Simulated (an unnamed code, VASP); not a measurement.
**Two plane-wave programs on Zr2B3**

```
Zr B
1.0
     4.05021    0.00000    0.00000
    -2.02510    3.50758    0.00000
     0.00000    0.00000    4.42540
Zr B
2 3
Cartesian
  0.0000 2.3384 2.2127
  2.0251 1.1692 2.2127
  2.0654 0.0000 0.0000
  -1.0327 1.7887 0.0000
  0.9924 1.7189 0.0000
```

Alike in both runs: task relaxation of cell and atoms; functional PBE; k mesh 6 × 6 × 4; occupations gaussian, width 0.1 eV; no spin polarisation.

```csv
,VASP,unnamed code
version,VASP 6.6.1,unnamed code
potentials or method,"VASP PAW PBE potentials, release 64 (Zr_sv, B), cutoff 600 eV","scalar-relativistic, plane waves, PAW"
valence electrons in the cell,33,33
```

The unnamed code gave:

- gap on the k mesh at the Fermi level, each at its own relaxed structure (eV): none
- relaxed volume (Å³/atom): 19.46
- relaxed length of the cell vector where the two differ most in proportion (Å): 5.604

Question: Which values does VASP return?

Answer: gap on the k mesh at the Fermi level, each at its own relaxed structure (eV): none; relaxed volume (Å³/atom): 19.30; relaxed length of the cell vector where the two differ most in proportion (Å): 5.562.

A gap of «none» marks a metal or a gap that the smearing closes.

Noted on VASP's run: the volume moved by over 15 %.

How long it took:

- unnamed code: 51 s of wall time on 1 thread of an Intel Xeon at 2.7 GHz, started by `dft run input.yaml --threads 1 --pin off --max-ram 2560MiB --backend cpu --events-out ev --progress --plain --runs-dir out`.

Each run was timed once on a host shared with other jobs, which can slow it. The unnamed code's time covers its whole relaxation, of 14 steps. The unnamed code was a development build.
